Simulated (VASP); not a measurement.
Wanted: the native input for a VASP 6.6.1 run.

```
Task                               : single point
Functional                         : HSE06
Potentials or basis                : VASP PAW PBE potentials, release 64 (Sr_sv, Cl)
Cutoff                             : 520 eV
k mesh                             : 4 × 4 × 4
Occupations                        : gaussian, width 0.01 eV
Spin                               : no spin polarisation
Dipole correction                  : no
Grid for exact exchange (PRECFOCK) : Normal
Further INCAR settings             : ALGO = Normal; EDIFF = 1e-06; NBANDS = 19
Share of exact exchange            : 0.25
Screening parameter                : 0.2079 1/Å
```

SrCl2:

```
CELL_PARAMETERS angstrom
0.00000 3.49765 3.49765
3.49765 0.00000 3.49765
3.49765 3.49765 0.00000
ATOMIC_POSITIONS crystal
Sr 0.00000 0.00000 0.00000
Cl 0.25000 0.25000 0.25000
Cl 0.75000 0.75000 0.75000
```

The input as run:

POSCAR

```
SrCl2
1.0
    0.0000000000      3.4976509413      3.4976509413
    3.4976509413      0.0000000000      3.4976509413
    3.4976509413      3.4976509413      0.0000000000
Sr Cl
1 2
Direct
    0.0000000000      0.0000000000      0.0000000000
    0.2500000000      0.2500000000      0.2500000000
    0.7500000000      0.7500000000      0.7500000000
```

INCAR.step1

```
SYSTEM = SrCl2
PREC = Accurate ; ENCUT = 520
EDIFF = 1E-5 ; ISMEAR = 0
SIGMA = 0.01 ; LREAL = .FALSE.
LASPH = .TRUE. ; NELM = 60
ALGO = Normal ; ISIF = 2
LWAVE = .TRUE. ; NBANDS = 19
GGA = PE
```

INCAR.step2

```
SYSTEM = SrCl2
PREC = Accurate ; ENCUT = 520
EDIFF = 1E-6 ; ISMEAR = 0
SIGMA = 0.01 ; LREAL = .FALSE.
LASPH = .TRUE. ; NELM = 60
ALGO = Normal ; ISIF = 2
LWAVE = .FALSE. ; LCHARG = .TRUE.
GGA = PE ; LHFCALC = .TRUE.
HFSCREEN = 0.2079 ; PRECFOCK = Normal
LELF = .TRUE. ; LVHAR = .TRUE.
NBANDS = 19 ; ISTART = 1
```

KPOINTS

```
regular mesh
0
G
  4 4 4
  0 0 0
```

Potentials or basis: VASP PAW PBE potentials, release 64 (Sr_sv, Cl).

Launch:

```console
$ cat potpaw_PBE.64/Sr_sv/POTCAR potpaw_PBE.64/Cl/POTCAR > POTCAR
$ cp INCAR.step1 INCAR
$ mpirun -np 1 vasp_std > vasp.out
$ cp INCAR.step2 INCAR
$ mpirun -np 1 vasp_std > vasp.out
```

Results of the run:

- Pressure: 0.3 GPa
- Band gap on the k mesh: 6.58 eV (least direct gap 6.82 eV)

Caveat: the PAW data sets were made with another functional, which shifts forces and pressure a little.

Wall time 18 min on 1 thread of AMD EPYC 7R13, on a shared host, peak memory 0.35 GiB.
